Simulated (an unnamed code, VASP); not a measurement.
## BN: VASP beside the unnamed code

Contents of POSCAR:

```
BN
1.0
    2.4982400000      0.0000000000      0.0000000000
   -1.2491200000      2.1635393048      0.0000000000
    0.0000000000      0.0000000000      6.6357000000
N B
2 2
Direct
    0.6666666667      0.3333333333      0.2500000000
    0.3333333333      0.6666666667      0.7500000000
    0.6666666667      0.3333333333      0.7500000000
    0.3333333333      0.6666666667      0.2500000000
```

File INCAR.step1:

```
SYSTEM = BN
ALGO     = Normal         ! electronic algorithm
EDIFF    = 1E-5           ! SCF threshold, eV
ENCUT    = 520            ! plane-wave cutoff, eV
GGA      = PE             ! functional
ISIF     = 2              ! what is computed and relaxed
ISMEAR   = -1             ! smearing method
LASPH    = .True.         ! aspherical terms in the spheres
LCHARG   = .False.        ! write CHGCAR
LREAL    = .False.        ! projectors in reciprocal space
LWAVE    = .True.         ! write WAVECAR
NBANDS   = 16             ! bands
NELM     = 60             ! most SCF steps
PREC     = Accurate       ! precision mode
SIGMA    = 0.05           ! smearing width, eV
```

The input INCAR.step2:

```
SYSTEM = BN
AEXX     = 0.25           ! exact-exchange fraction
ALGO     = Normal         ! electronic algorithm
EDIFF    = 1E-6           ! SCF threshold, eV
ENCUT    = 520            ! plane-wave cutoff, eV
GGA      = PS             ! functional
ISIF     = 2              ! what is computed and relaxed
ISMEAR   = -1             ! smearing method
ISTART   = 1            
LASPH    = .True.         ! aspherical terms in the spheres
LCHARG   = .False.        ! write CHGCAR
LHFCALC  = .True.         ! exact exchange
LREAL    = .False.        ! projectors in reciprocal space
LWAVE    = .False.        ! write WAVECAR
NBANDS   = 16             ! bands
NELM     = 60             ! most SCF steps
PREC     = Accurate       ! precision mode
PRECFOCK = Normal       
SIGMA    = 0.05           ! smearing width, eV
```

The input KPOINTS:

```
k-points
0
Gamma
  6 6 2
  0 0 0
```

input.yaml

```yaml
crystal:
  lattice:
    - [2.49824, 0.0, 0.0]
    - [-1.24912, 2.1635393048, 0.0]
    - [0.0, 0.0, 6.6357]
  atoms:
    - { symbol: "N", position: [0.6666666667, 0.3333333333, 0.25] }
    - { symbol: "N", position: [0.3333333333, 0.6666666667, 0.75] }
    - { symbol: B, position: [0.6666666667, 0.3333333333, 0.75] }
    - { symbol: B, position: [0.3333333333, 0.6666666667, 0.25] }
hamiltonian:
  xc: { exchange: pbesol, correlation: pbesol, exx: { coeff: 0.25 } }
  pseudopotentials: { kind: paw }
kpoints:
  mp_grid: { grid: [6, 6, 2] }
  band_path:
    path:
      - [[0.0, 0.0, 0.0], [0.5, 0.0, 0.0], [0.3333333333, 0.3333333333, 0.0], [0.0, 0.0, 0.0], [0.0, 0.0, 0.5], [0.5, 0.0, 0.5], [0.3333333333, 0.3333333333, 0.5], [0.0, 0.0, 0.5]]
      - [[0.5, 0.0, 0.5], [0.5, 0.0, 0.0]]
      - [[0.3333333333, 0.3333333333, 0.0], [0.3333333333, 0.3333333333, 0.5]]
    npoints: 4
scf:
  occupations: { method: fermi_dirac, width: 0.05 }
  n_extra_bands: 10
output:
  forces: true
  stress: true
  eigenvalues: true
  fatbands: false
  write_density: true
  write_potential: true
  elf: true
  volumetric_format: npy
```

Alike in both runs: functional PBEsol-based global hybrid with a share of 0.25 of exact exchange; k mesh 6 × 6 × 2; occupations fermi-dirac, width 0.05 eV; no spin polarisation.

|  | VASP | unnamed code |
| --- | --- | --- |
| version | VASP 6.6.1 | unnamed code |
| potentials or method | VASP PAW PBE potentials, release 64 (N, B) | unnamed-code PAW |
| plane-wave cutoff (eV) | 520 | 420 |
| valence electrons in the cell | 16 | 16 |
| task | single point | band structure |

|  | VASP | unnamed code | unnamed code less VASP |
| --- | --- | --- | --- |
| gap on the k mesh at the Fermi level (eV) | 6.27 | 6.25 | -0.015 |
| least direct gap on the mesh (eV) | 6.76 | 6.74 | -0.013 |
| pressure (GPa) | -1.9 | -2.2 | -0.28 |
| traceless stress, the component that is largest in VASP (GPa) | 2.39 | 2.98 | +0.590 |

VASP's potentials were made for PBE, not for PBEsol-based global hybrid.

The k mesh is coarse, so the values compare programs but aren't converged.

How long it took:

|  | VASP | unnamed code |
| --- | --- | --- |
| wall time | not given | 148 s |
| run on | 1 core | 2 threads |
| processor | AMD EPYC 9R45 (Zen 5) | Intel Xeon at 2.5 GHz (Skylake/Cascade Lake) |
| launch command | `mpirun -np 1 vasp_std > vasp.out` | `dft run input.yaml --threads 2 --pin off --max-ram 5632MiB --backend cpu --events-out ev --progress --plain --runs-dir out` |

Each time is that of a single run on a shared host, so it is rough. A time includes anything else that the run computed. The unnamed code was a development build. These times show the scale of the cost.
